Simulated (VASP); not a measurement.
Wanted: the native input for a VASP 6.6.1 run.

```yaml
Task: single point
Functional: PBE
Potentials_or_basis: VASP PAW PBE potentials, release 64 (Li_sv, Nb_sv, O)
Cutoff: 520 eV
k_mesh: 6 × 6 × 6
Occupations: gaussian, width 0.05 eV
Spin: no spin polarisation
Dipole_correction: no
Further_INCAR_settings: ALGO = Normal; EDIFF = 1e-06; NBANDS = 45
```

The structure of LiNbO3 lies in POSCAR:

```
LiNbO3
1.0
    2.6724500000      1.5429397270      4.3685666666
   -2.6724500000      1.5429397270      4.3685666666
    0.0000000000     -3.0858794537      4.3685666667
Li Nb O
2 2 6
Direct
    0.2500000000      0.2500000000      0.2500000000
    0.7500000000      0.7500000000      0.7500000000
    0.0000000000      0.0000000000      0.0000000000
    0.5000000000      0.5000000000      0.5000000000
    0.1303353734      0.3696646266      0.7500000000
    0.7500000000      0.1303353734      0.3696646266
    0.3696646266      0.7500000000      0.1303353734
    0.8696646266      0.6303353734      0.2500000000
    0.2500000000      0.8696646266      0.6303353734
    0.6303353734      0.2500000000      0.8696646266
```

One way to write it, as run:

INCAR

```
  PREC = Accurate
  ENCUT = 520
  EDIFF = 1E-6
  ISMEAR = 0
  SIGMA = 0.05
  LREAL = False
  LASPH = True
  NELM = 80
  ALGO = Normal
  ISIF = 2
  LWAVE = False
  LCHARG = False
  GGA = PE
  NBANDS = 45
```

KPOINTS

```
Automatic mesh
0
Gamma
  6 6 6
```

Potentials or basis: VASP PAW PBE potentials, release 64 (Li_sv, Nb_sv, O).

The run is started by

```sh
$ cat potpaw_PBE.64/Li_sv/POTCAR potpaw_PBE.64/Nb_sv/POTCAR potpaw_PBE.64/O/POTCAR > POTCAR
$ mpirun -np 1 vasp_std > vasp.out
```

It gave:

```
Largest force          : 0.116 eV/Å
Band gap on the k mesh : 2.39 eV
```

Wall time 3.2 min on 1 thread of AMD EPYC 9R14 (Zen 4), with other jobs on the host, peak memory 0.27 GiB.
